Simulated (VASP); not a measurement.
# GaSb (F-43m) in VASP: single point with PBE

Aim: the single point of GaSb with PBE.

Program: VASP 6.6.1. These are calculated values, not measurements. Logs are shortened: lines on timing, memory, paths and dates and some standing lists are left out, and cuts for length are marked.

**1. The cell of the first run**

The structure is cubic, space group F-43m (No. 216). The conventional cell has a = 6.214 Å, b = 6.214 Å, c = 6.214 Å, α = 90.00°, β = 90.00°, γ = 90.00°. Within 3.5 Å of Ga (site symmetry -43m) lie 4 Sb at 2.69 Å. Sb (site symmetry -43m) has 4 Ga at 2.69 Å within 3.5 Å.

**2. Single point, PBE**

The input, INCAR:

```
SYSTEM = GaSb
PREC = Accurate
ENCUT = 500
EDIFF = 1E-6
ISMEAR = 0
SIGMA = 0.1
LREAL = .FALSE.
LASPH = .TRUE.
NELM = 120
ALGO = Normal
ISIF = 2
LWAVE = .FALSE.
LCHARG = .TRUE.
GGA = PE
LELF = .TRUE.
LVHAR = .TRUE.
NBANDS = 16
GGA_COMPAT = .FALSE.
```

The input, KPOINTS:

```
regular mesh
0
G
  12 12 12
  0 0 0
```

The input, POSCAR:

```
GaSb
1.0
    0.0000000000      3.1071657094      3.1071657094
    3.1071657094      0.0000000000      3.1071657094
    3.1071657094      3.1071657094      0.0000000000
Ga Sb
1 1
Direct
    0.0000000000      0.0000000000      0.0000000000
    0.2500000000      0.2500000000      0.2500000000
```

Potentials or basis: VASP PAW PBE potentials, release 64 (Ga_d, Sb).

Launch:

```bash
$ cat potpaw_PBE.64/Ga_d/POTCAR potpaw_PBE.64/Sb/POTCAR > POTCAR
$ mpirun -np 1 vasp_std > vasp.out
```

OUTCAR:

```text
SYSTEM = GaSb
   PREC = Accurate
   ENCUT = 500
   EDIFF = 1E-6
   ISMEAR = 0
   LREAL = .FALSE.
   LASPH = .TRUE.
   NELM = 120
   ISIF = 2
   GGA = PE

 ion  position               nearest neighbor table
   1  0.000  0.000  0.000-   2 2.69   2 2.69   2 2.69   2 2.69
   2  0.250  0.250  0.250-   1 2.69   1 2.69   1 2.69   1 2.69

  LATTYP: Found a face centered cubic cell.
 ALAT       =     6.2143314188

  Lattice vectors:

 A1 = (   0.0000000000,   3.1071657094,   3.1071657094)
 A2 = (   3.1071657094,   0.0000000000,   3.1071657094)
 A3 = (   3.1071657094,   3.1071657094,   0.0000000000)

Analysis of symmetry for initial positions (statically):
=====================================================================
 Subroutine PRICEL returns:
 Original cell was already a primitive cell.

 Routine SETGRP: Setting up the symmetry group for a
 face centered cubic supercell.

 Subroutine GETGRP returns: Found 24 space group operations
 (whereof 24 operations were pure point group operations)
 out of a pool of 48 trial point group operations.

The static configuration has the point symmetry T_d .

Analysis of symmetry for dynamics (positions and initial velocities):
=====================================================================
 Subroutine PRICEL returns:
 Original cell was already a primitive cell.

 Routine SETGRP: Setting up the symmetry group for a
 face centered cubic supercell.

 Subroutine GETGRP returns: Found 24 space group operations
 (whereof 24 operations were pure point group operations)
 out of a pool of 48 trial point group operations.

The dynamic configuration has the point symmetry T_d .

 Subroutine INISYM returns: Found 24 space group operations
 (whereof 24 operations are pure point group operations),
 and found     1 'primitive' translations

----------------------------------------------------------------------------------------

                                     Primitive cell

  volume of cell :      59.9961

  direct lattice vectors                    reciprocal lattice vectors
     0.000000000  3.107165709  3.107165709    -0.160918357  0.160918357  0.160918357
     3.107165709  0.000000000  3.107165709     0.160918357 -0.160918357  0.160918357
     3.107165709  3.107165709  0.000000000     0.160918357  0.160918357 -0.160918357

  length of vectors
     4.394195887  4.394195887  4.394195887     0.278718770  0.278718770  0.278718770

  position of ions in fractional coordinates (direct lattice)
     0.000000000  0.000000000  0.000000000
     0.250000000  0.250000000  0.250000000

  ion indices of the primitive-cell ions
   primitive index   ion index
                 1           1
                 2           2

----------------------------------------------------------------------------------------

 KPOINTS: regular mesh

Automatic generation of k-mesh.
 Grid dimensions read from file:
 generate k-points for:   12   12   12

 Generating k-lattice:

  Cartesian coordinates                     Fractional coordinates (reciprocal lattice)
    -0.013409863  0.013409863  0.013409863     0.083333333  0.000000000  0.000000000
     0.013409863 -0.013409863  0.013409863     0.000000000  0.083333333  0.000000000
     0.013409863  0.013409863 -0.013409863     0.000000000  0.000000000  0.083333333

  Length of vectors
     0.023226564  0.023226564  0.023226564

  Shift w.r.t. Gamma in fractional coordinates (k-lattice)
     0.000000000  0.000000000  0.000000000

 Subroutine IBZKPT returns following result:
 ===========================================

 Found     72 irreducible k-points:

 Following reciprocal coordinates:
            Coordinates               Weight
  0.000000  0.000000  0.000000      1.000000
  0.083333  0.000000  0.000000      8.000000
  0.166667  0.000000  0.000000      8.000000
  0.250000  0.000000  0.000000      8.000000
  0.333333  0.000000  0.000000      8.000000
  0.416667  0.000000  0.000000      8.000000
[... 16 lines left out ...]
  0.500000  0.166667  0.000000     24.000000
 -0.416667  0.166667  0.000000     24.000000
 [... further k-points ...]
   k-points           NKPTS =     72   k-points in BZ     NKDIM =     72   number of bands    NBANDS=     16
   number of dos      NEDOS =    301   number of ions     NIONS =      2
   total plane-waves  NPLWV =  32768
   dimension x,y,z NGX =    32 NGY =   32 NGZ =   32
   dimension x,y,z NGXF=    64 NGYF=   64 NGZF=   64
   ions per type =               1   1
   NGX,Y,Z   is equivalent  to a cutoff of  12.11, 12.11, 12.11 a.u.
   NGXF,Y,Z  is equivalent  to a cutoff of  24.21, 24.21, 24.21 a.u.
 SYSTEM =  GaSb
   PREC   = accura    normal or accurate (medium, high low for compatibility)
   ISTART =      0    job   : 0-new  1-cont  2-samecut
   ICHARG =      2    charge: 1-file 2-atom 10-const
   ISPIN  =      1    spin polarized calculation?
   LNONCOLLINEAR =      F non collinear calculations
   LSORBIT =      F    spin-orbit coupling
   LASPH  =      T    aspherical Exc in radial PAW
   ENCUT  =  500.0 eV  36.75 Ry    6.06 a.u.   8.01  8.01  8.01*2*pi/ulx,y,z
   NELM   =    120;   NELMIN=  2; NELMDL= -5     # of ELM steps
   EDIFF  = 0.1E-05   stopping-criterion for ELM
   LREAL  =      F    real-space projection
   EDIFFG = 0.1E-04   stopping-criterion for IOM
   NSW    =      0    number of steps for IOM
   IBRION =     -1    ionic relax: 0-MD 1-quasi-New 2-CG
   NFREE  =      0    steps in history (QN), initial steepest desc. (CG)
   ISIF   =      2    stress and relaxation
   ISYM   =      2    0-nonsym 1-usesym 2-fastsym
   POTIM  = 0.5000    time-step for ionic-motion
   TEBEG  =    0.0;   TEEND  =   0.0 temperature during run
   PSTRESS=    0.0 pullay stress
   NELECT =      18.0000    total number of electrons
   NUPDOWN=      -1.0000    fix difference up-down
   EMIN   =  10.00;   EMAX   =-10.00  energy-range for DOS
   EFERMI =   0.00;   METHOD = LEGACY
   ISMEAR =     0;   SIGMA  =   0.10  broadening in eV -4-tet -1-fermi 0-gaus
   EFERMI_NEDOS =   21; number of points for ismear=-14 and -15
   IALGO  =     38    algorithm
   IMIX   =      4    mixing-type and parameters
     AMIX     =   0.40;   BMIX     =  1.00
     AMIX_MAG =   1.60;   BMIX_MAG =  1.00
  volume/ion in A,a.u.               =      30.00       202.44
  Fermi-wavevector in a.u.,A,eV,Ry     =   1.095951  2.071048 16.342083  1.201109
  Thomas-Fermi vector in A             =   2.232284
   LORBIT       =      0    0 simple, 1 ext, 2 COOP (PROOUT), +10 PAW based schemes
   GGA     = PE    functional components
   LHFCALC =     F    Hartree Fock is set to
   AEXX    =    0.0000 exact exchange contribution
   IVDW    =     0    specifies the selected vdW correction
   LEPSILON=     F    determine dielectric tensor
   LRPA    =     F    only Hartree local field effects (RPA)
 non-spin polarized calculation
 Gauss-broadening in eV      SIGMA  =   0.10
  energy-cutoff  :      500.00
  volume of cell :       60.00
 maximum number of plane-waves:      1546
   NGX = 17   NGY = 17   NGZ = 17

 number of electron      18.0000015 magnetization

 Free energy of the ion-electron system (eV)
  ---------------------------------------------------
  ext. energy  EPLUGINS =         0.00000000
  ---------------------------------------------------
  free energy    TOTEN  =        -7.37301668 eV

  energy without entropy =       -7.37287981  energy(sigma->0) =       -7.37294825

 E-fermi :   4.4514     XC(G=0):  -8.8863

 val. band max:        4.4018655559   @ k =   0.0000   0.0000   0.0000
 cond. band min:       4.7120699178   @ k =   0.5000   0.0000   0.0000
 fundamental gap:      0.3102043619
 Fermi energy:         4.4513798914

 k-point     1 :       0.0000    0.0000    0.0000
  band No.  band energies     occupation
      1     -10.5455      2.00000
      2     -10.5455      2.00000
      3     -10.5455      2.00000
      4     -10.5025      2.00000
      5     -10.5025      2.00000
      6      -6.7583      2.00000
[... 8 lines left out ...]
     15      12.9051      0.00000
     16      12.9051      0.00000

 k-point     2 :       0.0833    0.0000    0.0000
  band No.  band energies     occupation
      1     -10.5470      2.00000
      2     -10.5448      2.00000
      3     -10.5448      2.00000
      4     -10.5026      2.00000
      5     -10.5026      2.00000
      6      -6.6909      2.00000
[... 8 lines left out ...]
     15      12.4294      0.00000
     16      12.4294      0.00000

 k-point     3 :       0.1667    0.0000    0.0000
  band No.  band energies     occupation
      1     -10.5512      2.00000
      2     -10.5429      2.00000
      3     -10.5429      2.00000
      4     -10.5028      2.00000
      5     -10.5028      2.00000
      6      -6.4929      2.00000
[... 8 lines left out ...]
     15      11.9758      0.00000
     16      11.9758      0.00000

 k-point     4 :       0.2500    0.0000    0.0000
  band No.  band energies     occupation
      1     -10.5569      2.00000
      2     -10.5405      2.00000
      3     -10.5405      2.00000
      4     -10.5028      2.00000
      5     -10.5028      2.00000
      6      -6.1801      2.00000
[... 8 lines left out ...]
     15      11.9474      0.00000
     16      11.9474      0.00000

 k-point     5 :       0.3333    0.0000    0.0000
  band No.  band energies     occupation
      1     -10.5625      2.00000
      2     -10.5383      2.00000
      3     -10.5383      2.00000
      4     -10.5027      2.00000
      5     -10.5027      2.00000
      6      -5.7913      2.00000
[... 8 lines left out ...]
     15      12.4363      0.00000
     16      12.4363      0.00000

 k-point     6 :       0.4167    0.0000    0.0000
  band No.  band energies     occupation
      1     -10.5666      2.00000
      2     -10.5369      2.00000
      3     -10.5369      2.00000
      4     -10.5024      2.00000
      5     -10.5024      2.00000
      6      -5.4201      2.00000
[... 8 lines left out ...]
     15      13.3322      0.00000
     16      13.3322      0.00000

 k-point     7 :       0.5000    0.0000    0.0000
  band No.  band energies     occupation
      1     -10.5681      2.00000
      2     -10.5364      2.00000
      3     -10.5364      2.00000
      4     -10.5022      2.00000
      5     -10.5022      2.00000
      6      -5.2515      2.00000
[... 8 lines left out ...]
     15      14.1349      0.00000
     16      14.1349      0.00000

 k-point     8 :       0.0833    0.0833    0.0000
  band No.  band energies     occupation
      1     -10.5483      2.00000
      2     -10.5441      2.00000
      3     -10.5441      2.00000
      4     -10.5030      2.00000
      5     -10.5023      2.00000
      6      -6.6683      2.00000
[... 8 lines left out ...]
     15      11.8035      0.00000
     16      12.9925      0.00000

 k-point     9 :       0.1667    0.0833    0.0000
  band No.  band energies     occupation
      1     -10.5519      2.00000
      2     -10.5426      2.00000
      3     -10.5423      2.00000
      4     -10.5035      2.00000
      5     -10.5021      2.00000
      6      -6.5133      2.00000
[... 8 lines left out ...]
     15      11.4257      0.00000
     16      12.7098      0.00000
[... 172 lines left out ...]
 k-point    19 :       0.1667    0.1667    0.0000
  band No.  band energies     occupation
      1     -10.5557      2.00000
      2     -10.5404      2.00000
      3     -10.5404      2.00000
      4     -10.5045      2.00000
      5     -10.5016      2.00000
      6      -6.4021      2.00000
[... 8 lines left out ...]
     15      11.8543      0.00000
     16      13.2548      0.00000

 k-point    20 :       0.2500    0.1667    0.0000
  band No.  band energies     occupation
      1     -10.5604      2.00000
      2     -10.5382      2.00000
      3     -10.5379      2.00000
      4     -10.5054      2.00000
      5     -10.5013      2.00000
      6      -6.1667      2.00000
[... 8 lines left out ...]
     15      12.6154      0.00000
     16      13.2416      0.00000

 k-point    21 :       0.3333    0.1667    0.0000
  band No.  band energies     occupation
      1     -10.5651      2.00000
      2     -10.5364      2.00000
      3     -10.5355      2.00000
      4     -10.5058      2.00000
      5     -10.5011      2.00000
      6      -5.8287      2.00000
[... 8 lines left out ...]
     15      13.0071      0.00000
     16      13.4709      0.00000

 k-point    22 :       0.4167    0.1667    0.0000
  band No.  band energies     occupation
      1     -10.5688      2.00000
      2     -10.5351      2.00000
      3     -10.5339      2.00000
      4     -10.5056      2.00000
      5     -10.5012      2.00000
      6      -5.4404      2.00000
[... 8 lines left out ...]
     15      13.3400      0.00000
     16      14.1315      0.00000

 k-point    23 :       0.5000    0.1667    0.0000
  band No.  band energies     occupation
      1     -10.5708      2.00000
      2     -10.5345      2.00000
      3     -10.5333      2.00000
      4     -10.5047      2.00000
      5     -10.5017      2.00000
      6      -5.1233      2.00000
[... 8 lines left out ...]
     15      13.9583      0.00000
     16      14.1832      0.00000

 k-point    24 :      -0.4167    0.1667    0.0000
  band No.  band energies     occupation
      1     -10.5706      2.00000
      2     -10.5345      2.00000
      3     -10.5337      2.00000
      4     -10.5038      2.00000
      5     -10.5025      2.00000
      6      -5.0719      2.00000
[... 8 lines left out ...]
     15      12.9852      0.00000
     16      13.4297      0.00000

 [... further k-points ...]
[... 5 lines left out ...]
  --------------------------------------------------------------------------------------
  -------------------------------------------------------------------------------------
  Total        0.0210201      0.0210201      0.0210201      0.0000000      0.0000000     -0.0000000
  in kB        0.5613355      0.5613355      0.5613355      0.0000000      0.0000000     -0.0000000
  external PRESSURE =       0.5613355 kB  Pullay stress =       0.0000000 kB

 VOLUME and BASIS-vectors are now :
 -----------------------------------------------------------------------------
  energy-cutoff  :      500.00
  volume of cell :       60.00
      direct lattice vectors                 reciprocal lattice vectors
     0.000000000  3.107165709  3.107165709    -0.160918357  0.160918357  0.160918357
     3.107165709  0.000000000  3.107165709     0.160918357 -0.160918357  0.160918357
     3.107165709  3.107165709  0.000000000     0.160918357  0.160918357 -0.160918357

 POSITION                                       TOTAL-FORCE (eV/Angst)
 -----------------------------------------------------------------------------------
      0.00000      0.00000      0.00000        -0.000000     -0.000000     -0.000000
      1.55358      1.55358      1.55358         0.000000      0.000000      0.000000
 -----------------------------------------------------------------------------------
    total drift:                                0.000001      0.000001      0.000001

  FREE ENERGIE OF THE ION-ELECTRON SYSTEM (eV)
  ---------------------------------------------------
  free  energy   TOTEN  =        -7.3730166834 eV

  energy  without entropy=       -7.3728798134  energy(sigma->0) =       -7.37294825
```

It took 39 s on 1 thread of Intel Xeon (Emerald Rapids), shared host; peak memory 0.22 GiB.

What came out:

| Quantity | Value |
| --- | --- |
| Free energy | -7.3730 eV |
| Pressure | 0.1 GPa |
| Band gap on the k mesh | zero (filled and empty bands touch) |

Caveat: semilocal functionals underestimate gaps, and a narrow one can read as zero; spin-orbit coupling is left out, which moves the levels of the heavy elements.

The gap in the log of VASP goes by the Fermi energy; the results here count the filled bands.